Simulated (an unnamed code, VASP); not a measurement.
# WSe2 in VASP and in the unnamed code

Contents of INCAR:

```
SYSTEM = WSe2
ALGO     = Normal         ! electronic algorithm
EDIFF    = 1E-6           ! SCF threshold, eV
ENCUT    = 500            ! plane-wave cutoff, eV
GGA      = CA             ! functional
GGA_COMPAT= .False.      
ISIF     = 2              ! what is computed and relaxed
ISMEAR   = 0              ! smearing method
LASPH    = .True.         ! aspherical terms in the spheres
LCHARG   = .True.         ! write CHGCAR
LELF     = .True.         ! ELF
LREAL    = .False.        ! projectors in reciprocal space
LVHAR    = .True.       
LWAVE    = .False.        ! write WAVECAR
NBANDS   = 35             ! bands
NELM     = 120            ! most SCF steps
PREC     = Accurate       ! precision mode
SIGMA    = 0.05           ! smearing width, eV
```

The input KPOINTS:

```
k-points
0
Gamma
  9 9 2
  0 0 0
```

File POSCAR:

```
WSe2
1.0
    3.2486079436      0.0000000000      0.0000000000
   -1.6243039718      2.8133770061      0.0000000000
    0.0000000000      0.0000000000     23.6283233151
W Se
2 4
Direct
    0.4963475609      0.3333333333      0.1588834826
    0.3333333333      0.6666666667      0.8645333292
    0.3333333333      0.6666666667      0.2058884835
    0.6666666667      0.3333333333      0.9351101390
    0.3333333333      0.6666666667      0.0648898610
    0.6666666667      0.3333333333      0.7941115165
```

Input for the unnamed code:

```yaml
crystal:
  lattice:
    - [3.2486079436, 0.0, 0.0]
    - [-1.6243039718, 2.8133770061, 0.0]
    - [0.0, 0.0, 23.6283233151]
  atoms:
    - { symbol: W, position: [0.4963475609, 0.3333333333, 0.1588834826] }
    - { symbol: W, position: [0.3333333333, 0.6666666667, 0.8645333292] }
    - { symbol: Se, position: [0.3333333333, 0.6666666667, 0.2058884835] }
    - { symbol: Se, position: [0.6666666667, 0.3333333333, 0.935110139] }
    - { symbol: Se, position: [0.3333333333, 0.6666666667, 0.064889861] }
    - { symbol: Se, position: [0.6666666667, 0.3333333333, 0.7941115165] }
basis:
  ecutwfc: 420
kpoints:
  mp_grid: { grid: [9, 9, 2] }
hamiltonian:
  xc: lda
  pseudopotentials: { kind: paw, paw: { folder: soft_1 } }
scf:
  occupations: { method: gaussian, width: 0.05 }
output:
  forces: true
  stress: true
  eigenvalues: true
```

Alike in both runs: task single point; functional LDA; k mesh 9 × 9 × 2; occupations gaussian, width 0.05 eV; no spin polarisation.

|  | VASP | unnamed code |
| --- | --- | --- |
| version | VASP 6.6.1 | unnamed code |
| potentials or method | VASP PAW LDA potentials, release 64 (W_sv, Se) | scalar-relativistic, plane waves, PAW |
| plane-wave cutoff (eV) | 500 | 420 |
| valence electrons in the cell | 52 | 92 |

|  | VASP | unnamed code | unnamed code less VASP |
| --- | --- | --- | --- |
| gap on the k mesh at the Fermi level (eV) | none | none | - |
| rms of the force components (eV/Å) | 10.160 | 10.149 | -0.0110 |

The unnamed code warns that its potentials were made for another functional, while VASP's fit it. LDA's correlation is that of Perdew and Zunger in VASP and of Perdew and Wang (1992) in the unnamed code. Atom by atom the forces differ by 0.046 eV/Å (rms over components). A gap of «none» marks a metal or a gap that the smearing closes. VASP's potentials hold 52 valence electrons a cell and the unnamed code's 92, so a difference there can come from the potentials and not from the codes.

Spin-orbit coupling is off throughout.

Run times:

- unnamed code: 96 s of wall time on 2 threads of an Arm Neoverse N1, started by `dft run input.yaml --threads 2 --pin off --max-ram 4096MiB --backend cpu --events-out ev --progress --plain --runs-dir out`.

Each run was timed once on a host shared with other jobs, which can slow it. A time includes anything else that the run computed. The unnamed code was a development build.
